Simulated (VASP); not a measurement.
CuI: single point with PBE

CuI:

```
Cu I
1.0
     0.00000    3.01204    3.01204
     3.01204    0.00000    3.01204
     3.01204    3.01204    0.00000
Cu I
1 1
Cartesian
  1.5060 1.5060 1.5060
  0.0000 0.0000 0.0000
```

```yaml
Program: VASP 6.6.1
Task: single point
Functional: PBE
Potentials_or_basis: VASP PAW PBE potentials, release 64 (Cu, I)
Cutoff: 520 eV
k_mesh: 5 × 5 × 5
Occupations: gaussian, width 0.01 eV
Spin: no spin polarisation
Dipole_correction: no
Further_INCAR_settings: ALGO = Normal; EDIFF = 1e-07; NBANDS = 16
```

* Pressure: 1.2 GPa
* Band gap on the k mesh: 1.19 eV

Levels at points of the mesh, in eV from the valence-band top:
| k point | band 5 | band 6 | band 7 | band 8 | band 9 | band 10 | band 11 | band 12 | band 13 | band 14 |
| --- | --- | --- | --- | --- | --- | --- | --- | --- | --- | --- |
| (0.00, 0.00, 0.00) | -1.93 | -1.93 | 0.00 | 0.00 | 0.00 | 1.19 | 4.85 | 4.85 | 4.85 | 8.21 |

Run time: 12 s on 1 thread of Intel(R) Xeon(R) Platinum 8259CL CPU @ 2.50GHz (Skylake/Cascade Lake), with other jobs on the host, peak memory 0.17 GiB.

Caveat: spin-orbit coupling is left out, which moves the levels of the heavy elements.
